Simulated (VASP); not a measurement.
# CrO2 (P4_2/mnm) in VASP: further runs, part 2 of 2

VASP 6.6.1. Earlier steps stand in the parts before.

### Step 5. Relaxation of cell and atoms, PBEsol, collinear spin, ferromagnetic start, target pressure 20 GPa, at which the enthalpy is minimised

Input file INCAR:

```
PREC = Accurate
ENCUT = 600
EDIFF = 1E-6
ISMEAR = -1
SIGMA = 0.05
LREAL = F
LASPH = T
NELM = 150
ALGO = Fast
ISIF = 3
LWAVE = F
LCHARG = F
ISPIN = 2
MAGMOM = 3 3 0 0 0 0
LORBIT = 11
LMAXMIX = 4
GGA = PS
IBRION = 2
NSW = 60
EDIFFG = -0.01
PSTRESS = 200.0
```

Input file KPOINTS:

```
Automatic mesh
0
Gamma
  6 6 9
```

Input file POSCAR:

```
CrO2
1.0
    4.4210000000      0.0000000000      0.0000000000
    0.0000000000      4.4210000000      0.0000000000
    0.0000000000      0.0000000000      2.9170000000
Cr O
2 4
Direct
    0.5000000000      0.5000000000      0.5000000000
    0.0000000000      0.0000000000      0.0000000000
    0.8010000000      0.1990000000      0.5000000000
    0.6990000000      0.6990000000      0.0000000000
    0.1990000000      0.8010000000      0.5000000000
    0.3010000000      0.3010000000      0.0000000000
```

Potentials or basis: VASP PAW PBE potentials, release 64 (Cr_pv, O).

Command:

```bash
> cat potpaw_PBE.64/Cr_pv/POTCAR potpaw_PBE.64/O/POTCAR > POTCAR
> mpirun -np 1 vasp_std > vasp.out
```

OUTCAR:

```text
PREC = Accurate
   ENCUT = 600
   EDIFF = 1E-6
   ISMEAR = -1
   LREAL = F
   LASPH = T
   NELM = 150
   ISIF = 3
   ISPIN = 2
   LORBIT = 11
   GGA = PS
   IBRION = 2
   NSW = 60
   EDIFFG = -0.01
   PSTRESS = 200.0

 ion  position               nearest neighbor table
   1  0.500  0.500  0.500-   3 1.88   5 1.88   4 1.92   6 1.92   4 1.92   6 1.92
   2  0.000  0.000  0.000-   4 1.88   6 1.88   5 1.92   3 1.92   3 1.92   5 1.92
   3  0.801  0.199  0.500-   1 1.88   2 1.92   2 1.92
   4  0.699  0.699  0.000-   2 1.88   1 1.92   1 1.92
   5  0.199  0.801  0.500-   1 1.88   2 1.92   2 1.92
   6  0.301  0.301  0.000-   2 1.88   1 1.92   1 1.92

  LATTYP: Found a simple tetragonal cell.
 ALAT       =     4.4210000000
 C/A-ratio  =     0.6598054739

  Lattice vectors:

 A1 = (   4.4210000000,   0.0000000000,   0.0000000000)
 A2 = (   0.0000000000,   4.4210000000,   0.0000000000)
 A3 = (   0.0000000000,   0.0000000000,   2.9170000000)

Analysis of symmetry for initial positions (statically):
=====================================================================
 Subroutine PRICEL returns:
 Original cell was already a primitive cell.

 Routine SETGRP: Setting up the symmetry group for a
 simple tetragonal supercell.

 Subroutine GETGRP returns: Found 16 space group operations
 (whereof  8 operations were pure point group operations)
 out of a pool of 16 trial point group operations.

The static configuration has the point symmetry D_2h.
 The point group associated with its full space group is D_4h.

Analysis of symmetry for dynamics (positions and initial velocities):
=====================================================================
 Subroutine PRICEL returns:
 Original cell was already a primitive cell.

 Routine SETGRP: Setting up the symmetry group for a
 simple tetragonal supercell.

 Subroutine GETGRP returns: Found 16 space group operations
 (whereof  8 operations were pure point group operations)
 out of a pool of 16 trial point group operations.

The dynamic configuration has the point symmetry D_2h.
 The point group associated with its full space group is D_4h.

Analysis of structural, dynamic, and magnetic symmetry:
[... 173 lines left out ...]

  FORCE on cell =-STRESS in cart. coord.  units (eV):
  Direction    XX          YY          ZZ          XY          YZ          ZX
  --------------------------------------------------------------------------------------
  -------------------------------------------------------------------------------------
  Total       -1.9207785     -1.9207785     -2.7184925      0.0000000      0.0000000      0.0000000
  in kB      -53.9772073    -53.9772073    -76.3943535      0.0000000      0.0000000      0.0000000
  external PRESSURE =    -261.4495894 kB  Pullay stress =     200.0000000 kB
[... 109 lines left out ...]
  energy  without entropy=      -52.8689651882  energy(sigma->0) =      -52.87507706

  enthalpy is  TOTEN    =       -46.3373858920 eV   P V=        6.5438030411

[... ionic steps 4 to 8 ...]

--------------------------------------- Ionic step        9  -------------------------------------------

 number of electron      47.9999986 magnetization       3.9999652

------------------------ aborting loop because EDIFF is reached ----------------------------------------
[... 79 lines left out ...]
--------------------------------------- Ionic step       11  -------------------------------------------

 number of electron      47.9999988 magnetization       3.9999648

 Free energy of the ion-electron system (eV)
  ---------------------------------------------------
  ext. energy  EPLUGINS =         0.00000000
  ---------------------------------------------------
  free energy    TOTEN  =       -52.85165431 eV

  energy without entropy =      -52.83964540  energy(sigma->0) =      -52.84564986

 E-fermi :   6.8893     XC(G=0): -12.7183

 val. band max:        6.8832512176   @ k =   0.1667   0.1667   0.4444
 cond. band min:       6.9057645099   @ k =   0.3333   0.1667   0.2222
 fundamental gap:      0.0225132924
 Fermi energy:         6.8893011673

 spin component 1

 k-point     1 :       0.0000    0.0000    0.0000
  band No.  band energies     occupation
      1     -38.0476      1.00000
      2     -38.0476      1.00000
      3     -37.8868      1.00000
      4     -37.8868      1.00000
      5     -37.8091      1.00000
      6     -37.7863      1.00000
[... 805 lines left out ...]
     30       9.4346      0.00000
     31      11.0803      0.00000

 [... further k-points ...]

 spin component 2

 k-point     1 :       0.0000    0.0000    0.0000
  band No.  band energies     occupation
      1     -36.1388      1.00000
      2     -36.1388      1.00000
      3     -35.7680      1.00000
      4     -35.7680      1.00000
      5     -35.5625      1.00000
      6     -35.5358      1.00000
[... 844 lines left out ...]
  energy  without entropy=      -52.8396454034  energy(sigma->0) =      -52.84564986

  enthalpy is  TOTEN    =       -46.3408167271 eV   P V=        6.5108375830

 reached required accuracy - stopping structural energy minimisation

 total charge

# of ion       s       p       d       tot
------------------------------------------
    1        0.399   6.565   4.182  11.146
    2        0.399   6.565   4.182  11.146
    3        1.567   3.500   0.000   5.067
    4        1.567   3.500   0.000   5.067
    5        1.567   3.500   0.000   5.067
    6        1.567   3.500   0.000   5.067
--------------------------------------------------
tot          7.065  27.130   8.364  42.559

 magnetization (x)

# of ion       s       p       d       tot
------------------------------------------
    1        0.021   0.035   1.963   2.019
    2        0.021   0.035   1.963   2.019
    3       -0.003  -0.038   0.000  -0.040
    4       -0.003  -0.038   0.000  -0.040
    5       -0.003  -0.038   0.000  -0.040
    6       -0.003  -0.038   0.000  -0.040
--------------------------------------------------
tot          0.031  -0.081   3.925   3.876
```

OSZICAR:

```text
N       E                     dE             d eps       ncg     rms          rms(c)
DAV:   1     0.641336573396E+03    0.64134E+03   -0.29100E+04  6200   0.193E+03
DAV:   2    -0.112978532043E+01   -0.64247E+03   -0.59873E+03  6890   0.540E+02
[... 118 lines left out ...]
RMM:   6    -0.528510188555E+02   -0.49818E-07   -0.30478E-06  4072   0.995E-03
  10 F= -.46340809E+02 E0= -.46334807E+02  d E =-.946579E-04  mag=     4.0000
       N       E                     dE             d eps       ncg     rms          rms(c)
DAV:   1    -0.528516526328E+02   -0.63383E-03   -0.28356E-03  6410   0.350E-01    0.319E-02
RMM:   2    -0.528516547645E+02   -0.21317E-05   -0.60205E-05  6239   0.626E-02    0.195E-02
RMM:   3    -0.528516543101E+02    0.45435E-06   -0.96896E-06  5875   0.248E-02
  11 F= -.46340817E+02 E0= -.46334812E+02  d E =-.102824E-03  mag=     4.0000
```

CONTCAR:

```text
CrO2
   1.00000000000000
     4.2836116436671157   -0.0000000000000000    0.0000000000000000
    -0.0000000000000000    4.2836116436671157    0.0000000000000000
     0.0000000000000000    0.0000000000000000    2.8424790185903919
  Cr              O
     2     4
Direct
     0.5000000000000000    0.5000000000000000    0.5000000000000000
     0.0000000000000000    0.0000000000000000    0.0000000000000000
     0.8020901096788496    0.1979098903211503    0.5000000000000000
     0.6979098903211504    0.6979098903211504    0.0000000000000000
     0.1979098903211503    0.8020901096788496    0.5000000000000000
     0.3020901096788499    0.3020901096788499    0.0000000000000000

  0.00000000E+00  0.00000000E+00  0.00000000E+00
  0.00000000E+00  0.00000000E+00  0.00000000E+00
  0.00000000E+00  0.00000000E+00  0.00000000E+00
  0.00000000E+00  0.00000000E+00  0.00000000E+00
  0.00000000E+00  0.00000000E+00  0.00000000E+00
  0.00000000E+00  0.00000000E+00  0.00000000E+00
```

Run time: 29 min. Hardware: 1 thread of Oxide Virtual Turin-like, shared host; peak memory 0.28 GiB.

Results:

```yaml
Free_energy: -52.8517 eV
Relaxed_volume: 8.69 Å³/atom
Relaxed_cell: a = 4.284 Å, b = 4.284 Å, c = 2.842 Å, α = 90.00°, β = 90.00°, γ = 90.00°
Space_group_after_relaxing_to_0.1_Å: P4_2/mnm (No. 136)
Energy_change_on_relaxing_the_run_minimises_the_enthalpy: +29.1 meV/atom
Ionic_steps: 11
Pressure_after_relaxing: 20.1 GPa
Band_gap_on_the_k_mesh: zero (filled and empty bands overlap)
Net_moment: 4.00 μB per cell
Site_moments: Cr +2.02; O -0.04 μB
Valence_electrons_inside_the_program's_atomic_spheres: Cr 11.15; O 5.07
```

Stress tensor (GPa, compression positive):
```
20.08  0.00  0.00
 0.00 20.08  0.00
 0.00  0.00 20.18
```

The path:
| step | energy change (eV) | largest force (eV/Å) | pressure (GPa) | volume (Å³) |
| --- | --- | --- | --- | --- |
| 1 | 0.0000 | 0.3294 | -6.14 | 57.01 |
| 2 | 2.4462 | 1.1075 | 90.08 | 45.15 |
| 3 | 0.1451 | 0.0033 | 18.31 | 52.42 |
| 4 | 0.1689 | 0.0159 | 19.76 | 52.22 |
| 5 | 0.1806 | 0.0251 | 20.37 | 52.13 |
| 6 | 0.1845 | 0.0373 | 20.51 | 52.08 |
| 7 | 0.1856 | 0.0499 | 20.62 | 52.07 |
| 8 | 0.1577 | 0.0173 | 19.07 | 52.30 |
| 9 | 0.1724 | 0.0347 | 19.82 | 52.18 |
| 10 | 0.1753 | 0.0105 | 20.04 | 52.15 |
| 11 | 0.1747 | 0.0006 | 20.11 | 52.16 |

Final structure:
```
Cr O
1.0
     4.28361    0.00000    0.00000
     0.00000    4.28361    0.00000
     0.00000    0.00000    2.84248
Cr O
2 4
Direct
  0.50000 0.50000 0.50000
  0.00000 0.00000 0.00000
  0.80209 0.19791 0.50000
  0.69791 0.69791 0.00000
  0.19791 0.80209 0.50000
  0.30209 0.30209 0.00000
```

Levels at points of the mesh, in eV from the Fermi level:
Spin up:
```tsv
k point	band 24	band 25	band 26	band 27	band 28	band 29
(0.00, 0.00, 0.00)	-1.26	-1.26	-1.22	-0.92	1.36	1.42
(0.50, 0.00, 0.00)	-0.81	-0.30	-0.30	0.35	0.35	3.67
(0.50, 0.50, 0.00)	-1.62	-1.23	-1.23	0.97	0.97	3.21
```
Spin down:
```
           k point  band 20  band 21  band 22  band 23  band 24  band 25
(0.00, 0.00, 0.00)    -1.62    -1.62    -1.13     0.58     0.63     0.90
(0.50, 0.00, 0.00)    -3.37    -2.06    -2.06     1.37     1.37     1.65
(0.50, 0.50, 0.00)    -2.92    -2.50    -2.50     0.64     0.64     0.93
```

Caveat: the cell is relaxed towards a set pressure, so the run minimises the enthalpy, not the energy; the PAW data sets were made with another functional, which shifts forces and pressure a little; semilocal functionals often make such compounds metallic where correlation or magnetic order opens a gap, which also shifts bond lengths; the run started ferromagnetic, and an antiferromagnetic order may lie lower in energy. With open d or f shells a metallic result of PBEsol can be an artefact of self-interaction; +U or a hybrid may open a gap.

### Step 6. Summary

```csv
task,level,potentials or basis,spin,cell,cutoff (eV),gap on the mesh (eV),pressure (GPa),moment (μB),largest force (eV/Å)
single point,PBEsol,"VASP PAW PBE potentials, release 64 (Cr_sv, O)","collinear, ferromagnetic start",as given,700,none,-7.2,4.00,0.34
single point,PBE,"VASP PAW PBE potentials, release 64 (Cr_pv, O)","collinear, ferrimagnetic start",as given,520,none,1.3,2.59,0.27
single point,PBE,"VASP PAW PBE potentials, release 64 (Cr_pv, O)","collinear, ferromagnetic start",as given,520,none,3.0,4.00,0.26
relaxation of cell and atoms,PBEsol,"VASP PAW PBE potentials, release 64 (Cr_pv, O)","collinear, ferromagnetic start",relaxed to 20 GPa,600,none,20.1,4.00,-
```

Alike in all rows: k mesh 6 × 6 × 9; smearing fermi-dirac 0.05 eV.

Caveats: semilocal functionals often make such compounds metallic where correlation or magnetic order opens a gap, which also shifts bond lengths; the run started ferromagnetic, and an antiferromagnetic order may lie lower in energy (at least some runs); the PAW data sets were made with another functional, which shifts forces and pressure a little (at least some runs); the cell stands under tension (at least some runs); the stress differs along the axes, from -4 to 4 GPa (at least some runs); the cell stands under pressure (at least some runs); the cell is relaxed towards a set pressure, so the run minimises the enthalpy, not the energy (at least some runs).

Absolute energies hang on the potentials; compare differences alone.

The gap in the log of VASP goes by the Fermi energy; the results here count the filled bands.